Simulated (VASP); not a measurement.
Set up this calculation in VASP 6.6.1, as the native input.

```
Task                   : single point
Functional             : LDA
Potentials or basis    : VASP PAW LDA potentials, release 64 (Se, Ti_sv)
Cutoff                 : 500 eV
k mesh                 : 9 × 9 × 5
Occupations            : fermi-dirac, width 0.05 eV
Spin                   : no spin polarisation
Dipole correction      : no
Further INCAR settings : ALGO = Normal; EDIFF = 1e-06; NBANDS = 19
```

The structure of TiSe2 lies in POSCAR:

```
TiSe2
1.0
    3.4638164804      0.0000000000      0.0000000000
   -1.7319082402      2.9997530661      0.0000000000
    0.0000000000      0.0000000000      5.8814349967
Se Ti
2 1
Direct
    0.6666666667      0.3333333333      0.7448000000
    0.3333333333      0.6666666667      0.2552000000
    0.0000000000      0.0000000000      0.0000000000
```

The input as run:

INCAR

```
SYSTEM = TiSe2
  PREC = Accurate
  ENCUT = 500
  EDIFF = 1E-6
  ISMEAR = -1
  SIGMA = 0.05
  LREAL = .False.
  LASPH = .True.
  NELM = 120
  ALGO = Normal
  ISIF = 2
  LWAVE = .False.
  LCHARG = .True.
  GGA = CA
  LELF = .True.
  LVHAR = .True.
  NBANDS = 19
  GGA_COMPAT = .False.
```

KPOINTS

```
regular mesh
0
Gamma
  9 9 5
  0 0 0
```

Potentials or basis: VASP PAW LDA potentials, release 64 (Se, Ti_sv).

The run is started by

```bash
$ cat potpaw_LDA.64/Se/POTCAR potpaw_LDA.64/Ti_sv/POTCAR > POTCAR
$ mpirun -np 1 vasp_std > vasp.out
```

Results of the run:

The pressure is 0.7 GPa. The largest force is 0.396 eV/Å and the band gap on the k mesh is zero (bands 12 and 13 overlap by 0.68 eV).

Run time: 95 s on 1 thread of Intel Xeon 8259CL, with other jobs on the host, peak memory 0.19 GiB.
